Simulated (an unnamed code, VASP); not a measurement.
One calculation of CaS, two programs

```
CELL_PARAMETERS angstrom
0.00000 2.68938 2.68938
2.68938 0.00000 2.68938
2.68938 2.68938 0.00000
ATOMIC_POSITIONS crystal
Ca 0.00000 0.00000 0.00000
S 0.50000 0.50000 0.50000
```

Alike in both runs: task single point; functional PBE; k mesh 4 × 4 × 4; no spin polarisation.

```csv
,VASP,unnamed code
version,VASP 6.6.1,unnamed-code-dev
potentials or method,"VASP PAW PBE potentials, release 64 (Ca_sv, S), cutoff 500 eV",hard PAW set made for 700 eV
occupations,"gaussian, width 0.01 eV",fixed
```

|  | VASP | unnamed code | unnamed code less VASP |
| --- | --- | --- | --- |
| gap on the k mesh at the Fermi level (eV) | 1.85 | 1.86 | +0.010 |

The k mesh is coarse, so the values compare programs but aren't converged.
